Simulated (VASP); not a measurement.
A run of VASP 6.6.1 is set up as follows.

The input INCAR:

```
ALGO = Normal
EDIFF = 1E-8
ENCUT = 500
GGA = CA
GGA_COMPAT = False
IBRION = 6
ISIF = 3
ISMEAR = 0
LASPH = True
LCHARG = False
LREAL = False
LWAVE = False
NELM = 120
NFREE = 2
NSW = 1
POTIM = 0.015
PREC = Accurate
SIGMA = 0.01
```

File KPOINTS:

```
k-points
0
Gamma
  8 8 8
```

The input POSCAR:

```
AlP
1.0
    0.0000000000      2.5757021276      2.5757021276
    2.5757021276      0.0000000000      2.5757021276
    2.5757021276      2.5757021276      0.0000000000
Al P
1 1
Direct
    0.0000000000      0.0000000000      0.0000000000
    0.7500000000      0.7500000000      0.7500000000
```

Potentials or basis: VASP PAW LDA potentials, release 64 (Al, P).

Run with:

```console
$ cat potpaw_LDA.64/Al/POTCAR potpaw_LDA.64/P/POTCAR > POTCAR
$ mpirun -np 1 vasp_std > vasp.out
```

Q: What does it give for the elastic constants C11, C12, C44?

A: 196, 149, 57 GPa.

Q: Estimate the Voigt bulk modulus.

A: 165 GPa.

Q: What does it give for the highest phonon frequency at Γ, LO-TO splitting left out?

A: 533 cm⁻¹.

Elastic tensor in Voigt notation (GPa, in the Cartesian axes of the cell as first typed):
```
196 149 149   0   0   0
149 196 149   0   0   0
149 149 196   0   0   0
  0   0   0  57   0   0
  0   0   0   0  57   0
  0   0   0   0   0  57
```

On the elastic constants: the cell is under a pressure of 20.1 GPa, the mean of the first three numbers on OUTCAR's first "in kB" line. VASP's IBRION = 6 tables leave the pressure out of the nine constants of the upper-left block (C11, C12, …, C33). This is a convention, and it matters only for a stressed cell: the moduli and the test of stability need the slopes of stress against strain, which include it. So 20.1 GPa was added to those nine, and the others, such as C44, are unchanged. That makes C11 196 GPa in place of 176, and the Voigt bulk modulus 165 GPa in place of 145.

Caveat: the cell is under stress, which shifts elastic constants.

Time and hardware: the LDA elastic-constant run behind this (2 atoms in its input) needed 4.2 min of wall time on one MPI rank of Intel Xeon 6975P-C. The host was shared with other jobs, which can slow a run.
